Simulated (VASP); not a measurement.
Co:

```
CELL_PARAMETERS angstrom
2.46000 0.00000 0.00000
-1.23000 2.13042 0.00000
0.00000 0.00000 3.97000
ATOMIC_POSITIONS crystal
Co 0.33333 0.66667 0.25000
Co 0.66667 0.33333 0.75000
```

```yaml
Program: VASP 6.6.1
Task: relaxation of cell and atoms
Functional: LDA
Potentials_or_basis: VASP PAW LDA potentials, release 64 (Co)
Cutoff: 600 eV
k_mesh: 9 × 9 × 6
Occupations: gaussian, width 0.1 eV
Spin: collinear spin, ferromagnetic start
Starting_moments: "[1.68, 1.68] μB"
```

At the start: pressure -11.1 GPa; volume 10.40 Å³/atom.

Problem. Where does the relaxation end?

Solution. Over 3 steps the energy falls by 15.8 meV/atom and the volume is 9.97 Å³/atom (-4.1 %); space group P6_3/mmc (No. 194, to 0.1 Å) before and after; moment 2.97 μB per cell.

The path:
```csv
step,energy change (eV),largest force (eV/Å),pressure (GPa),volume (Å³)
1,0.0000,0.0000,-11.06,20.81
2,0.0380,0.0000,19.02,18.72
3,-0.0316,0.0000,-0.31,19.95
```

Final structure:
```yaml
crystal:
  lattice:
    - [2.42568, 0.00000, 0.00000]
    - [-1.21284, 2.10070, 0.00000]
    - [0.00000, 0.00000, 3.91441]
  atoms:
    - { symbol: Co, position: [0.33333, 0.66667, 0.25000] }
    - { symbol: Co, position: [0.66667, 0.33333, 0.75000] }
```

Run time: the LDA cell relaxation behind this (2 atoms in its input) took 60 s on one MPI rank of Intel Xeon (Emerald Rapids). Command: `mpirun -np 1 vasp_std > vasp.out`. The host was shared with other jobs, which can slow a run.
